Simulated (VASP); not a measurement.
# MoS2 (P6_3/mmc) in VASP: single point with PBEsol

Aim: the single point of MoS2 with PBEsol.

All numbers are computed with VASP 6.6.1; they aren't measurements. Logs are shortened: lines on timing, memory, paths and dates and some standing lists are left out, and cuts for length are marked.

**1. The cell of the first run**

Symmetry: P6_3/mmc, No. 194, hexagonal system. The conventional cell has a = 3.126 Å, b = 3.126 Å, c = 12.517 Å, α = 90.00°, β = 90.00°, γ = 120.00°. Mo (site symmetry -6m2) has 6 S at 2.39 Å and 6 Mo at 3.13 Å within 3.2 Å. S (site symmetry 3m) has 3 Mo at 2.39 Å and 7 S at 3.13 Å within 3.2 Å.

**2. Single point, PBEsol (17.65 Å³/atom)**

INCAR

```
SYSTEM = MoS2
PREC     = Accurate       ! precision mode
ENCUT    = 500            ! plane-wave cutoff, eV
EDIFF    = 1E-6           ! SCF threshold, eV
ISMEAR   = 0              ! smearing method
SIGMA    = 0.01           ! smearing width, eV
LREAL    = .FALSE.        ! projectors in reciprocal space
LASPH    = .TRUE.         ! aspherical terms in the spheres
NELM     = 120            ! most SCF steps
ALGO     = Normal         ! electronic algorithm
ISIF     = 2              ! what is computed and relaxed
LWAVE    = .FALSE.        ! write WAVECAR
LCHARG   = .TRUE.         ! write CHGCAR
GGA      = PS             ! functional
LELF     = .TRUE.         ! ELF
LVHAR    = .TRUE.       
NBANDS   = 35             ! bands
GGA_COMPAT= .FALSE.
```

KPOINTS

```
regular mesh
0
G
  8 8 2
  0 0 0
```

POSCAR

```
MoS2
1.0
    3.1256515069      0.0000000000      0.0000000000
   -1.5628257535      2.7068936084      0.0000000000
    0.0000000000      0.0000000000     12.5174633083
Mo S
2 4
Direct
    0.3333333333      0.6666666667      0.2500000000
    0.6666666667      0.3333333333      0.7500000000
    0.3333333333      0.6666666667      0.6250312376
    0.6666666667      0.3333333333      0.1250312376
    0.3333333333      0.6666666667      0.8749687624
    0.6666666667      0.3333333333      0.3749687624
```

Potentials or basis: VASP PAW PBE potentials, release 64 (Mo_sv, S).

The run is started by

```bash
> cat potpaw_PBE.64/Mo_sv/POTCAR potpaw_PBE.64/S/POTCAR > POTCAR
> mpirun -np 1 vasp_std > vasp.out
```

OUTCAR:

```text
SYSTEM = MoS2
   PREC = Accurate
   ENCUT = 500
   EDIFF = 1E-6
   ISMEAR = 0
   LREAL = .FALSE.
   LASPH = .TRUE.
   NELM = 120
   ISIF = 2
   GGA = PS

 ion  position               nearest neighbor table
   1  0.333  0.667  0.250-   4 2.39   6 2.39   4 2.39   6 2.39   4 2.39   6 2.39
   2  0.667  0.333  0.750-   3 2.39   5 2.39   3 2.39   5 2.39   3 2.39   5 2.39
   3  0.333  0.667  0.625-   2 2.39   2 2.39   2 2.39
   4  0.667  0.333  0.125-   1 2.39   1 2.39   1 2.39
   5  0.333  0.667  0.875-   2 2.39   2 2.39   2 2.39
   6  0.667  0.333  0.375-   1 2.39   1 2.39   1 2.39

  LATTYP: Found a hexagonal cell.
 ALAT       =     3.1256515069
 C/A-ratio  =     4.0047533388

  Lattice vectors:

 A1 = (   3.1256515069,   0.0000000000,   0.0000000000)
 A2 = (  -1.5628257535,   2.7068936084,   0.0000000000)
 A3 = (   0.0000000000,   0.0000000000,  12.5174633083)

Analysis of symmetry for initial positions (statically):
=====================================================================
 Subroutine PRICEL returns:
 Original cell was already a primitive cell.

 Routine SETGRP: Setting up the symmetry group for a
 hexagonal supercell.

 Subroutine GETGRP returns: Found 24 space group operations
 (whereof 12 operations were pure point group operations)
 out of a pool of 24 trial point group operations.

The static configuration has the point symmetry D_3d.
 The point group associated with its full space group is D_6h.

Analysis of symmetry for dynamics (positions and initial velocities):
=====================================================================
 Subroutine PRICEL returns:
 Original cell was already a primitive cell.

 Routine SETGRP: Setting up the symmetry group for a
 hexagonal supercell.

 Subroutine GETGRP returns: Found 24 space group operations
 (whereof 12 operations were pure point group operations)
 out of a pool of 24 trial point group operations.

The dynamic configuration has the point symmetry D_3d.
 The point group associated with its full space group is D_6h.

 Subroutine INISYM returns: Found 24 space group operations
 (whereof 12 operations are pure point group operations),
 and found     1 'primitive' translations

----------------------------------------------------------------------------------------

                                     Primitive cell

  volume of cell :     105.9078

  direct lattice vectors                    reciprocal lattice vectors
     3.125651507  0.000000000  0.000000000     0.319933300  0.184713577  0.000000000
    -1.562825754  2.706893608  0.000000000     0.000000000  0.369427153  0.000000000
     0.000000000  0.000000000 12.517463308     0.000000000  0.000000000  0.079888391

  length of vectors
     3.125651507  3.125651507 12.517463308     0.369427153  0.369427153  0.079888391

  position of ions in fractional coordinates (direct lattice)
     0.333333333  0.666666667  0.250000000
     0.666666667  0.333333333  0.750000000
     0.333333333  0.666666667  0.625031238
     0.666666667  0.333333333  0.125031238
     0.333333333  0.666666667  0.874968762
     0.666666667  0.333333333  0.374968762

  ion indices of the primitive-cell ions
   primitive index   ion index
                 1           1
                 2           2
                 3           3
                 4           4
                 5           5
                 6           6

----------------------------------------------------------------------------------------

 KPOINTS: regular mesh

Automatic generation of k-mesh.
 Grid dimensions read from file:
 generate k-points for:    8    8    2

 Generating k-lattice:

  Cartesian coordinates                     Fractional coordinates (reciprocal lattice)
     0.039991662  0.023089197  0.000000000     0.125000000  0.000000000  0.000000000
     0.000000000  0.046178394  0.000000000     0.000000000  0.125000000  0.000000000
     0.000000000  0.000000000  0.039944195     0.000000000  0.000000000  0.500000000

  Length of vectors
     0.046178394  0.046178394  0.039944195

  Shift w.r.t. Gamma in fractional coordinates (k-lattice)
     0.000000000  0.000000000  0.000000000

 Subroutine IBZKPT returns following result:
 ===========================================

 Found     20 irreducible k-points:

 Following reciprocal coordinates:
            Coordinates               Weight
  0.000000  0.000000  0.000000      1.000000
  0.125000  0.000000  0.000000      6.000000
  0.250000  0.000000  0.000000      6.000000
  0.375000  0.000000  0.000000      6.000000
  0.500000  0.000000  0.000000      3.000000
  0.125000  0.125000  0.000000      6.000000
[... 12 lines left out ...]
  0.250000  0.250000  0.500000      6.000000
  0.375000  0.250000  0.500000      6.000000
   k-points           NKPTS =     20   k-points in BZ     NKDIM =     20   number of bands    NBANDS=     35
   number of dos      NEDOS =    301   number of ions     NIONS =      6
   total plane-waves  NPLWV =  55296
   dimension x,y,z NGX =    24 NGY =   24 NGZ =   96
   dimension x,y,z NGXF=    48 NGYF=   48 NGZF=  192
   ions per type =               2   4
   NGX,Y,Z   is equivalent  to a cutoff of  12.77, 12.77, 12.75 a.u.
   NGXF,Y,Z  is equivalent  to a cutoff of  25.53, 25.53, 25.50 a.u.
 SYSTEM =  MoS2
   PREC   = accura    normal or accurate (medium, high low for compatibility)
   ISTART =      0    job   : 0-new  1-cont  2-samecut
   ICHARG =      2    charge: 1-file 2-atom 10-const
   ISPIN  =      1    spin polarized calculation?
   LNONCOLLINEAR =      F non collinear calculations
   LSORBIT =      F    spin-orbit coupling
   LASPH  =      T    aspherical Exc in radial PAW
   ENCUT  =  500.0 eV  36.75 Ry    6.06 a.u.   5.70  5.70 22.82*2*pi/ulx,y,z
   NELM   =    120;   NELMIN=  2; NELMDL= -5     # of ELM steps
   EDIFF  = 0.1E-05   stopping-criterion for ELM
   LREAL  =      F    real-space projection
   EDIFFG = 0.1E-04   stopping-criterion for IOM
   NSW    =      0    number of steps for IOM
   IBRION =     -1    ionic relax: 0-MD 1-quasi-New 2-CG
   NFREE  =      0    steps in history (QN), initial steepest desc. (CG)
   ISIF   =      2    stress and relaxation
   ISYM   =      2    0-nonsym 1-usesym 2-fastsym
   POTIM  = 0.5000    time-step for ionic-motion
   TEBEG  =    0.0;   TEEND  =   0.0 temperature during run
   PSTRESS=    0.0 pullay stress
   NELECT =      52.0000    total number of electrons
   NUPDOWN=      -1.0000    fix difference up-down
   EMIN   =  10.00;   EMAX   =-10.00  energy-range for DOS
   EFERMI =   0.00;   METHOD = LEGACY
   ISMEAR =     0;   SIGMA  =   0.01  broadening in eV -4-tet -1-fermi 0-gaus
   EFERMI_NEDOS =   21; number of points for ismear=-14 and -15
   IALGO  =     38    algorithm
   IMIX   =      4    mixing-type and parameters
     AMIX     =   0.40;   BMIX     =  1.00
     AMIX_MAG =   1.60;   BMIX_MAG =  1.00
  volume/ion in A,a.u.               =      17.65       119.12
  Fermi-wavevector in a.u.,A,eV,Ry     =   1.291516  2.440612 22.694716  1.668015
  Thomas-Fermi vector in A             =   2.423281
   LORBIT       =      0    0 simple, 1 ext, 2 COOP (PROOUT), +10 PAW based schemes
   GGA     = PS    functional components
   LHFCALC =     F    Hartree Fock is set to
   AEXX    =    0.0000 exact exchange contribution
   IVDW    =     0    specifies the selected vdW correction
   LEPSILON=     F    determine dielectric tensor
   LRPA    =     F    only Hartree local field effects (RPA)
 non-spin polarized calculation
 Gauss-broadening in eV      SIGMA  =   0.01
  energy-cutoff  :      500.00
  volume of cell :      105.91
 maximum number of plane-waves:      2704
 NGX is ok and might be reduce to    24

 number of electron      52.0000005 magnetization

 Free energy of the ion-electron system (eV)
  ---------------------------------------------------
  ext. energy  EPLUGINS =         0.00000000
  ---------------------------------------------------
  free energy    TOTEN  =       -46.89902981 eV

  energy without entropy =      -46.89902981  energy(sigma->0) =      -46.89902981

 E-fermi :   7.5076     XC(G=0): -11.0153

 val. band max:        7.4283896321   @ k =   0.0000   0.0000   0.0000
 cond. band min:       8.5119439389   @ k =   0.2500   0.1250   0.0000
 fundamental gap:      1.0835543068
 Fermi energy:         7.5076417980

 k-point     1 :       0.0000    0.0000    0.0000
  band No.  band energies     occupation
      1     -53.8202      2.00000
      2     -53.8202      2.00000
      3     -28.0431      2.00000
      4     -28.0430      2.00000
      5     -27.7593      2.00000
      6     -27.7593      2.00000
[... 27 lines left out ...]
     34      10.1152      0.00000
     35      13.2359      0.00000

 k-point     2 :       0.1250    0.0000    0.0000
  band No.  band energies     occupation
      1     -53.8132      2.00000
      2     -53.8131      2.00000
      3     -28.0295      2.00000
      4     -28.0295      2.00000
      5     -27.8276      2.00000
      6     -27.8276      2.00000
[... 27 lines left out ...]
     34      10.2225      0.00000
     35      14.2816      0.00000

 k-point     3 :       0.2500    0.0000    0.0000
  band No.  band energies     occupation
      1     -53.7961      2.00000
      2     -53.7961      2.00000
      3     -27.9967      2.00000
      4     -27.9966      2.00000
      5     -27.9896      2.00000
      6     -27.9896      2.00000
[... 27 lines left out ...]
     34      10.9450      0.00000
     35      14.9667      0.00000
[... 571 lines left out ...]
 k-point    19 :       0.2500    0.2500    0.5000
  band No.  band energies     occupation
      1     -53.7718      2.00000
      2     -53.7718      2.00000
      3     -28.1290      2.00000
      4     -28.1290      2.00000
      5     -27.9505      2.00000
      6     -27.9505      2.00000
[... 27 lines left out ...]
     34      11.7075      0.00000
     35      14.5394      0.00000

 k-point    20 :       0.3750    0.2500    0.5000
  band No.  band energies     occupation
      1     -53.7668      2.00000
      2     -53.7668      2.00000
      3     -28.1342      2.00000
      4     -28.1342      2.00000
      5     -28.0028      2.00000
      6     -28.0028      2.00000
[... 27 lines left out ...]
     34      11.8439      0.00000
     35      14.0291      0.00000

------------------------ aborting loop because EDIFF is reached ----------------------------------------

  FORCE on cell =-STRESS in cart. coord.  units (eV):
  Direction    XX          YY          ZZ          XY          YZ          ZX
  --------------------------------------------------------------------------------------
  -------------------------------------------------------------------------------------
  Total        0.9558757      0.9558757      0.0782505     -0.0000000     -0.0000000      0.0000000
  in kB       14.4605215     14.4605215      1.1837766     -0.0000000     -0.0000000      0.0000000
  external PRESSURE =      10.0349399 kB  Pullay stress =       0.0000000 kB

 VOLUME and BASIS-vectors are now :
 -----------------------------------------------------------------------------
  energy-cutoff  :      500.00
  volume of cell :      105.91
      direct lattice vectors                 reciprocal lattice vectors
     3.125651507  0.000000000  0.000000000     0.319933300  0.184713577  0.000000000
    -1.562825754  2.706893608  0.000000000     0.000000000  0.369427153  0.000000000
     0.000000000  0.000000000 12.517463308     0.000000000  0.000000000  0.079888391

 POSITION                                       TOTAL-FORCE (eV/Angst)
 -----------------------------------------------------------------------------------
     -0.00000      1.80460      3.12937         0.000000     -0.000000      0.000000
      1.56283      0.90230      9.38810        -0.000000      0.000000      0.000000
     -0.00000      1.80460      7.82381         0.000000     -0.000000     -0.001063
      1.56283      0.90230      1.56507        -0.000000      0.000000     -0.001063
     -0.00000      1.80460     10.95239         0.000000     -0.000000      0.001063
      1.56283      0.90230      4.69366        -0.000000      0.000000      0.001063
 -----------------------------------------------------------------------------------
    total drift:                               -0.000000      0.000000     -0.000000

  FREE ENERGIE OF THE ION-ELECTRON SYSTEM (eV)
  ---------------------------------------------------
  free  energy   TOTEN  =       -46.8990298128 eV

  energy  without entropy=      -46.8990298128  energy(sigma->0) =      -46.89902981
```

Run time: 63 s. Hardware: 1 thread of Intel Xeon 8481C, shared host; peak memory 0.24 GiB.

Results:

| Item | Value |
| --- | --- |
| Free energy | -46.8990 eV |
| Pressure | 1.0 GPa |
| Band gap on the k mesh | 1.08 eV (least direct gap 2.08 eV) |

Stress tensor (GPa, compression positive):
```
1.45 0.00 0.00
0.00 1.45 0.00
0.00 0.00 0.12
```

Caveat: the PAW data sets were made with another functional, which shifts forces and pressure a little; this functional lacks dispersion, which binds layers or chains, so the pressure and a relaxed spacing across them are unreliable.
